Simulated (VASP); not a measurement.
# TaN (P6_3mc) in VASP: a series of runs

TaN is run at these levels: PBE; tasks: single point, relaxation of shape and atoms at fixed volume.

Everything below comes from runs of VASP 6.6.1. Logs are shortened: lines on timing, memory, paths and dates and some standing lists are left out, and cuts for length are marked.

## (1) The cell of the first run

Symmetry: P6_3mc, No. 186, hexagonal system. Conventional cell: a = 3.110 Å, b = 3.110 Å, c = 6.083 Å, α = 90.00°, β = 90.00°, γ = 120.00°. Within 2.6 Å of Ta (site symmetry 3m) lie 4 N at 1.96 to 2.09 Å. Within 2.6 Å of N (site symmetry 3m) lie 4 Ta at 1.96 to 2.09 Å.

## (2) Single point, PBE (12.74 Å³/atom)

File INCAR:

```
PREC     = Accurate       # precision mode
ENCUT    = 700            # plane-wave cutoff, eV
EDIFF    = 1E-6           # SCF threshold, eV
ISMEAR   = 0              # smearing method
SIGMA    = 0.1            # smearing width, eV
LREAL    = False          # projectors in reciprocal space
LASPH    = True           # aspherical terms in the spheres
NELM     = 120            # most SCF steps
ALGO     = Normal         # electronic algorithm
ISIF     = 2              # what is computed and relaxed
LWAVE    = False          # write WAVECAR
LCHARG   = False          # write CHGCAR
GGA      = PE             # functional
NBANDS   = 26             # bands
GGA_COMPAT= False
```

File KPOINTS:

```
regular mesh
0
Gamma
  18 18 8
```

File POSCAR:

```
TaN
1.0
    3.1097858987      0.0000000000      0.0000000000
   -1.5548929494      2.6931535886      0.0000000000
    0.0000000000      0.0000000000      6.0832969992
Ta N
2 2
Direct
    0.3333333333      0.6666666667      0.0311879346
    0.6666666667      0.3333333333      0.5311879346
    0.3333333333      0.6666666667      0.3538120654
    0.6666666667      0.3333333333      0.8538120654
```

Potentials or basis: VASP PAW PBE potentials, release 64 (Ta_sv_GW, N).

On the command line:

```
> cat potpaw_PBE.64/Ta_sv_GW/POTCAR potpaw_PBE.64/N/POTCAR > POTCAR
> mpirun -np 1 vasp_std > vasp.out
```

OUTCAR:

```text
PREC = Accurate
   ENCUT = 700
   EDIFF = 1E-6
   ISMEAR = 0
   LREAL = False
   LASPH = True
   NELM = 120
   ISIF = 2
   GGA = PE

 ion  position               nearest neighbor table
   1  0.333  0.667  0.031-   3 1.96   4 2.09   4 2.09   4 2.09
   2  0.667  0.333  0.531-   4 1.96   3 2.09   3 2.09   3 2.09
   3  0.333  0.667  0.354-   1 1.96   2 2.09   2 2.09   2 2.09
   4  0.667  0.333  0.854-   2 1.96   1 2.09   1 2.09   1 2.09

  LATTYP: Found a hexagonal cell.
 ALAT       =     3.1097858987
 C/A-ratio  =     1.9561787201

  Lattice vectors:

 A1 = (   3.1097858987,   0.0000000000,   0.0000000000)
 A2 = (  -1.5548929494,   2.6931535886,   0.0000000000)
 A3 = (   0.0000000000,   0.0000000000,   6.0832969992)

Analysis of symmetry for initial positions (statically):
=====================================================================
 Subroutine PRICEL returns:
 Original cell was already a primitive cell.

 Routine SETGRP: Setting up the symmetry group for a
 hexagonal supercell.

 Subroutine GETGRP returns: Found 12 space group operations
 (whereof  6 operations were pure point group operations)
 out of a pool of 24 trial point group operations.

The static configuration has the point symmetry C_3v.
 The point group associated with its full space group is C_6v.

Analysis of symmetry for dynamics (positions and initial velocities):
=====================================================================
 Subroutine PRICEL returns:
 Original cell was already a primitive cell.

 Routine SETGRP: Setting up the symmetry group for a
 hexagonal supercell.

 Subroutine GETGRP returns: Found 12 space group operations
 (whereof  6 operations were pure point group operations)
 out of a pool of 24 trial point group operations.

The dynamic configuration has the point symmetry C_3v.
 The point group associated with its full space group is C_6v.

 Subroutine INISYM returns: Found 12 space group operations
 (whereof  6 operations are pure point group operations),
 and found     1 'primitive' translations

----------------------------------------------------------------------------------------

                                     Primitive cell

  volume of cell :      50.9484

  direct lattice vectors                    reciprocal lattice vectors
     3.109785899  0.000000000  0.000000000     0.321565546  0.185655954  0.000000000
    -1.554892949  2.693153589  0.000000000     0.000000000  0.371311909  0.000000000
     0.000000000  0.000000000  6.083296999     0.000000000  0.000000000  0.164384543

  length of vectors
     3.109785899  3.109785899  6.083296999     0.371311909  0.371311909  0.164384543

  position of ions in fractional coordinates (direct lattice)
     0.333333333  0.666666667  0.031187935
     0.666666667  0.333333333  0.531187935
     0.333333333  0.666666667  0.353812065
     0.666666667  0.333333333  0.853812065

  ion indices of the primitive-cell ions
   primitive index   ion index
                 1           1
                 2           2
                 3           3
                 4           4

----------------------------------------------------------------------------------------

 KPOINTS: regular mesh

Automatic generation of k-mesh.
 Grid dimensions read from file:
 generate k-points for:   18   18    8

 Generating k-lattice:

  Cartesian coordinates                     Fractional coordinates (reciprocal lattice)
     0.017864753  0.010314220  0.000000000     0.055555556 -0.000000000  0.000000000
     0.000000000  0.020628439  0.000000000     0.000000000  0.055555556  0.000000000
     0.000000000  0.000000000  0.020548068     0.000000000  0.000000000  0.125000000

  Length of vectors
     0.020628439  0.020628439  0.020548068

  Shift w.r.t. Gamma in fractional coordinates (k-lattice)
     0.000000000  0.000000000  0.000000000

 Subroutine IBZKPT returns following result:
 ===========================================

 Found    185 irreducible k-points:

 Following reciprocal coordinates:
            Coordinates               Weight
  0.000000  0.000000  0.000000      1.000000
  0.055556 -0.000000  0.000000      6.000000
  0.111111 -0.000000  0.000000      6.000000
  0.166667 -0.000000  0.000000      6.000000
  0.222222 -0.000000  0.000000      6.000000
  0.277778 -0.000000  0.000000      6.000000
[... 16 lines left out ...]
  0.333333  0.111111  0.000000     12.000000
  0.388889  0.111111  0.000000     12.000000
 [... further k-points ...]
   k-points           NKPTS =    185   k-points in BZ     NKDIM =    185   number of bands    NBANDS=     26
   number of dos      NEDOS =    301   number of ions     NIONS =      4
   total plane-waves  NPLWV =  42336
   dimension x,y,z NGX =    28 NGY =   28 NGZ =   54
   dimension x,y,z NGXF=    56 NGYF=   56 NGZF=  108
   ions per type =               2   2
   NGX,Y,Z   is equivalent  to a cutoff of  14.97, 14.97, 14.76 a.u.
   NGXF,Y,Z  is equivalent  to a cutoff of  29.94, 29.94, 29.51 a.u.
 SYSTEM =  unknown system
   PREC   = accura    normal or accurate (medium, high low for compatibility)
   ISTART =      0    job   : 0-new  1-cont  2-samecut
   ICHARG =      2    charge: 1-file 2-atom 10-const
   ISPIN  =      1    spin polarized calculation?
   LNONCOLLINEAR =      F non collinear calculations
   LSORBIT =      F    spin-orbit coupling
   LASPH  =      T    aspherical Exc in radial PAW
   ENCUT  =  700.0 eV  51.45 Ry    7.17 a.u.   6.71  6.71 13.12*2*pi/ulx,y,z
   NELM   =    120;   NELMIN=  2; NELMDL= -5     # of ELM steps
   EDIFF  = 0.1E-05   stopping-criterion for ELM
   LREAL  =      F    real-space projection
   EDIFFG = 0.1E-04   stopping-criterion for IOM
   NSW    =      0    number of steps for IOM
   IBRION =     -1    ionic relax: 0-MD 1-quasi-New 2-CG
   NFREE  =      0    steps in history (QN), initial steepest desc. (CG)
   ISIF   =      2    stress and relaxation
   ISYM   =      2    0-nonsym 1-usesym 2-fastsym
   POTIM  = 0.5000    time-step for ionic-motion
   TEBEG  =    0.0;   TEEND  =   0.0 temperature during run
   PSTRESS=    0.0 pullay stress
   NELECT =      36.0000    total number of electrons
   NUPDOWN=      -1.0000    fix difference up-down
   EMIN   =  10.00;   EMAX   =-10.00  energy-range for DOS
   EFERMI =   0.00;   METHOD = LEGACY
   ISMEAR =     0;   SIGMA  =   0.10  broadening in eV -4-tet -1-fermi 0-gaus
   EFERMI_NEDOS =   21; number of points for ismear=-14 and -15
   IALGO  =     38    algorithm
   IMIX   =      4    mixing-type and parameters
     AMIX     =   0.40;   BMIX     =  1.00
     AMIX_MAG =   1.60;   BMIX_MAG =  1.00
  volume/ion in A,a.u.               =      12.74        85.95
  Fermi-wavevector in a.u.,A,eV,Ry     =   1.458139  2.755482 28.928272  2.126168
  Thomas-Fermi vector in A             =   2.574858
   LORBIT       =      0    0 simple, 1 ext, 2 COOP (PROOUT), +10 PAW based schemes
   GGA     = PE    functional components
   LHFCALC =     F    Hartree Fock is set to
   AEXX    =    0.0000 exact exchange contribution
   IVDW    =     0    specifies the selected vdW correction
   LEPSILON=     F    determine dielectric tensor
   LRPA    =     F    only Hartree local field effects (RPA)
 non-spin polarized calculation
 Gauss-broadening in eV      SIGMA  =   0.10
  energy-cutoff  :      700.00
  volume of cell :       50.95
 maximum number of plane-waves:      2174
 NGX is ok and might be reduce to    28

 number of electron      36.0000001 magnetization

 Free energy of the ion-electron system (eV)
  ---------------------------------------------------
  ext. energy  EPLUGINS =         0.00000000
  ---------------------------------------------------
  free energy    TOTEN  =       -48.38530188 eV

  energy without entropy =      -48.38148892  energy(sigma->0) =      -48.38339540

 E-fermi :  10.2643     XC(G=0): -12.5465

 val. band max:       10.2628041022   @ k =   0.0556  -0.0000   0.3750
 cond. band min:      10.2949757283   @ k =   0.0556  -0.0000   0.0000
 fundamental gap:      0.0321716261
 Fermi energy:        10.2643442198

 k-point     1 :       0.0000    0.0000    0.0000
  band No.  band energies     occupation
      1     -58.4502      2.00000
      2     -58.4394      2.00000
      3     -25.3179      2.00000
      4     -24.9569      2.00000
      5     -24.6748      2.00000
      6     -24.6748      2.00000
[... 18 lines left out ...]
     25      15.5146      0.00000
     26      16.9419      0.00000

 k-point     2 :       0.0556   -0.0000    0.0000
  band No.  band energies     occupation
      1     -58.4490      2.00000
      2     -58.4384      2.00000
      3     -25.3127      2.00000
      4     -24.9563      2.00000
      5     -24.6936      2.00000
      6     -24.6794      2.00000
[... 18 lines left out ...]
     25      15.7303      0.00000
     26      16.7278      0.00000

 k-point     3 :       0.1111   -0.0000    0.0000
  band No.  band energies     occupation
      1     -58.4456      2.00000
      2     -58.4354      2.00000
      3     -25.2974      2.00000
      4     -24.9547      2.00000
      5     -24.7473      2.00000
      6     -24.7206      2.00000
[... 18 lines left out ...]
     25      16.3068      0.00000
     26      16.4395      0.00000

 k-point     4 :       0.1667   -0.0000    0.0000
  band No.  band energies     occupation
      1     -58.4405      2.00000
      2     -58.4310      2.00000
      3     -25.2737      2.00000
      4     -24.9531      2.00000
      5     -24.8286      2.00000
      6     -24.8042      2.00000
[... 18 lines left out ...]
     25      16.1891      0.00000
     26      17.1152      0.00000

 k-point     5 :       0.2222   -0.0000    0.0000
  band No.  band energies     occupation
      1     -58.4341      2.00000
      2     -58.4255      2.00000
      3     -25.2442      2.00000
      4     -24.9546      2.00000
      5     -24.9254      2.00000
      6     -24.9033      2.00000
[... 18 lines left out ...]
     25      16.0105      0.00000
     26      17.4979      0.00000

 k-point     6 :       0.2778   -0.0000    0.0000
  band No.  band energies     occupation
      1     -58.4272      2.00000
      2     -58.4197      2.00000
      3     -25.2140      2.00000
      4     -25.0294      2.00000
      5     -25.0092      2.00000
      6     -24.9495      2.00000
[... 427 lines left out ...]
 k-point    21 :       0.2222    0.1111    0.0000
  band No.  band energies     occupation
      1     -58.4251      2.00000
      2     -58.4180      2.00000
      3     -25.2039      2.00000
      4     -25.0374      2.00000
      5     -25.0220      2.00000
      6     -24.9506      2.00000
[... 18 lines left out ...]
     25      16.0250      0.00000
     26      17.5313      0.00000

 k-point    22 :       0.2778    0.1111    0.0000
  band No.  band energies     occupation
      1     -58.4189      2.00000
      2     -58.4130      2.00000
      3     -25.1903      2.00000
      4     -25.1177      2.00000
      5     -25.0859      2.00000
      6     -24.9559      2.00000
[... 18 lines left out ...]
     25      16.1594      0.00000
     26      16.9048      0.00000

 k-point    23 :       0.3333    0.1111    0.0000
  band No.  band energies     occupation
      1     -58.4137      2.00000
      2     -58.4091      2.00000
      3     -25.2198      2.00000
      4     -25.1794      2.00000
      5     -25.0960      2.00000
      6     -24.9635      2.00000
[... 18 lines left out ...]
     25      16.2033      0.00000
     26      16.3910      0.00000

 k-point    24 :       0.3889    0.1111    0.0000
  band No.  band energies     occupation
      1     -58.4103      2.00000
      2     -58.4067      2.00000
      3     -25.2566      2.00000
      4     -25.2196      2.00000
      5     -25.0809      2.00000
      6     -24.9720      2.00000
[... 18 lines left out ...]
     25      15.6882      0.00000
     26      16.4536      0.00000

 [... further k-points ...]

------------------------ aborting loop because EDIFF is reached ----------------------------------------

  FORCE on cell =-STRESS in cart. coord.  units (eV):
  Direction    XX          YY          ZZ          XY          YZ          ZX
  --------------------------------------------------------------------------------------
  -------------------------------------------------------------------------------------
  Total        2.4134512      2.4134512      2.5344724     -0.0000000      0.0000000      0.0000000
  in kB       75.8959286     75.8959286     79.7016879     -0.0000000      0.0000000      0.0000000
  external PRESSURE =      77.1645150 kB  Pullay stress =       0.0000000 kB

 VOLUME and BASIS-vectors are now :
 -----------------------------------------------------------------------------
  energy-cutoff  :      700.00
  volume of cell :       50.95
      direct lattice vectors                 reciprocal lattice vectors
     3.109785899  0.000000000  0.000000000     0.321565546  0.185655954  0.000000000
    -1.554892949  2.693153589  0.000000000     0.000000000  0.371311909  0.000000000
     0.000000000  0.000000000  6.083296999     0.000000000  0.000000000  0.164384543

 POSITION                                       TOTAL-FORCE (eV/Angst)
 -----------------------------------------------------------------------------------
     -0.00000      1.79544      0.18973         0.000000      0.000000     -0.005885
      1.55489      0.89772      3.23137        -0.000000     -0.000000     -0.005885
     -0.00000      1.79544      2.15234         0.000000      0.000000      0.005885
      1.55489      0.89772      5.19399         0.000000      0.000000      0.005885
 -----------------------------------------------------------------------------------
    total drift:                               -0.000001      0.000000      0.000870

  FREE ENERGIE OF THE ION-ELECTRON SYSTEM (eV)
  ---------------------------------------------------
  free  energy   TOTEN  =       -48.3853018830 eV

  energy  without entropy=      -48.3814889214  energy(sigma->0) =      -48.38339540
```

Wall time 8.3 min (1 thread of Intel Xeon Platinum 8259CL at 2.50GHz (Skylake/Cascade Lake), shared host); peak memory 0.46 GiB.

Results:

```
Free energy            : -48.3853 eV
Pressure               : 7.7 GPa
Largest force          : 0.006 eV/Å
Band gap on the k mesh : zero (bands 18 and 19 overlap by 0.38 eV)
```

Forces on the atoms (eV/Å):
```
Ta   0.000  0.000 -0.006
Ta   0.000  0.000 -0.006
N    0.000  0.000  0.006
N    0.000  0.000  0.006
```

Levels at points of the mesh, in eV from the Fermi level:
| k point | band 15 | band 16 | band 17 | band 18 | band 19 | band 20 | band 21 | band 22 |
| --- | --- | --- | --- | --- | --- | --- | --- | --- |
| (0.00, 0.00, 0.00) | -4.51 | -4.51 | -0.83 | -0.76 | 0.18 | 0.18 | 2.28 | 2.28 |
| (0.50, 0.00, 0.00) | -4.79 | -3.69 | -2.40 | -0.47 | 1.20 | 2.25 | 2.75 | 3.60 |
| (0.00, 0.00, 0.50) | -5.00 | -5.00 | 0.15 | 0.15 | 1.01 | 1.01 | 1.01 | 1.01 |
| (0.50, 0.00, 0.50) | -4.81 | -4.81 | -0.98 | -0.98 | 1.53 | 1.53 | 3.48 | 3.48 |

Caveat: the cell stands under pressure; spin-orbit coupling is left out, which moves the levels of the heavy elements.

## (3) Single point, PBE

This run uses another cell than the first one, of 13.92 Å³/atom.

File INCAR:

```
SYSTEM = TaN
  ALGO = Fast
  EDIFF = 1E-6
  ENCUT = 520
  GGA = PE
  ISIF = 2
  ISMEAR = 0
  LASPH = .TRUE.
  LCHARG = .FALSE.
  LREAL = .FALSE.
  LWAVE = .FALSE.
  NBANDS = 24
  NELM = 100
  PREC = Accurate
  SIGMA = 0.1
```

File KPOINTS:

```
k-points
0
G
  18 18 8
  0 0 0
```

File POSCAR:

```
TaN
1.0
    3.2336897094      0.0000000000      0.0000000000
   -1.6168448547      2.8004574363      0.0000000000
    0.0000000000      0.0000000000      6.1480507224
Ta N
2 2
Direct
    0.3333333333      0.6666666667      0.0294383335
    0.6666666667      0.3333333333      0.5294383335
    0.3333333333      0.6666666667      0.3555616665
    0.6666666667      0.3333333333      0.8555616665
```

Potentials or basis: VASP PAW PBE potentials, release 64 (Ta_pv, N).

On the command line:

```
> cat potpaw_PBE.64/Ta_pv/POTCAR potpaw_PBE.64/N/POTCAR > POTCAR
> mpirun -np 1 vasp_std > vasp.out
```

Run time: 4.3 min. Hardware: 1 thread of AMD EPYC 9755, shared host; peak memory 0.29 GiB.

It converged, with:

```
Free energy            : -43.2603 eV
Pressure               : -12.0 GPa
Largest force          : 0.013 eV/Å
Band gap on the k mesh : zero (bands 16 and 17 overlap by 0.48 eV)
```

Forces in eV/Å, atoms in the order of the input:
```
Ta   0.000  0.000 -0.013
Ta   0.000  0.000 -0.013
N    0.000  0.000  0.013
N    0.000  0.000  0.013
```

Stress tensor (GPa, compression positive):
```
-12.09   0.00   0.00
  0.00 -12.09   0.00
  0.00   0.00 -11.77
```

Levels at points of the mesh, in eV from the Fermi level:
| k point | band 14 | band 15 | band 16 | band 17 | band 18 | band 19 |
| --- | --- | --- | --- | --- | --- | --- |
| (0.00, 0.00, 0.00) | -4.36 | -0.91 | -0.61 | 0.09 | 0.09 | 1.97 |
| (0.50, 0.00, 0.00) | -3.60 | -2.07 | -0.54 | 1.10 | 1.95 | 2.41 |
| (0.00, 0.00, 0.50) | -4.82 | 0.23 | 0.23 | 0.88 | 0.88 | 0.88 |
| (0.50, 0.00, 0.50) | -4.61 | -0.82 | -0.82 | 1.38 | 1.38 | 2.88 |

Caveat: the cell stands under tension; spin-orbit coupling is left out, which moves the levels of the heavy elements.

## (4) Single point, PBE (14.44 Å³/atom)

This run uses another cell than the first one, of 14.44 Å³/atom.

File INCAR:

```
PREC = Accurate ; ENCUT = 520
EDIFF = 1E-7 ; ISMEAR = 0
SIGMA = 0.1 ; LREAL = False
LASPH = True ; NELM = 60
ALGO = Fast ; ISIF = 2
LWAVE = False ; LCHARG = False
GGA = PE ; NBANDS = 24
```

File KPOINTS:

```
Automatic mesh
0
Gamma
  18 18 8
```

File POSCAR:

```
TaN
1.0
    3.2860263825      0.0000000000      0.0000000000
   -1.6430131912      2.8457823247      0.0000000000
    0.0000000000      0.0000000000      6.1784403629
Ta N
2 2
Direct
    0.3333333333      0.6666666667      0.0289770475
    0.6666666667      0.3333333333      0.5289770475
    0.3333333333      0.6666666667      0.3560229525
    0.6666666667      0.3333333333      0.8560229525
```

On the command line:

```
> cat potpaw_PBE.64/Ta_pv/POTCAR potpaw_PBE.64/N/POTCAR > POTCAR
> mpirun -np 1 vasp_std > vasp.out
```

It took 5.4 min on 1 thread of AMD EPYC 9755, shared host; peak memory 0.3 GiB.

It converged, with:

| Item | Value |
| --- | --- |
| Free energy | -43.0603 eV |
| Pressure | -18.4 GPa |
| Largest force | 0.015 eV/Å |
| Band gap on the k mesh | zero (bands 16 and 17 overlap by 0.50 eV) |

Forces in eV/Å, atoms in the order of the input:
```
Ta   0.000  0.000 -0.015
Ta   0.000  0.000 -0.015
N    0.000  0.000  0.015
N    0.000  0.000  0.015
```

Stress tensor (GPa, compression positive):
```
-18.50   0.00   0.00
  0.00 -18.50   0.00
  0.00   0.00 -18.22
```

Levels at points of the mesh, in eV from the Fermi level:
```tsv
k point	band 12	band 13	band 14	band 15	band 16	band 17	band 18	band 19	band 20	band 21
(0.00, 0.00, 0.00)	-5.06	-4.27	-4.27	-0.94	-0.58	0.06	0.06	1.85	1.85	2.56
(0.50, 0.00, 0.00)	-5.22	-4.62	-3.55	-1.95	-0.55	1.08	1.84	2.28	2.72	3.23
(0.00, 0.00, 0.50)	-4.72	-4.72	-4.72	0.24	0.24	0.83	0.83	0.83	0.83	4.16
(0.50, 0.00, 0.50)	-5.08	-4.51	-4.51	-0.76	-0.76	1.33	1.33	2.67	2.67	3.84
```

Caveat: the cell stands under tension; spin-orbit coupling is left out, which moves the levels of the heavy elements.

[end of part 1 of 2]

The gap in the log of VASP goes by the Fermi energy; the results here count the filled bands.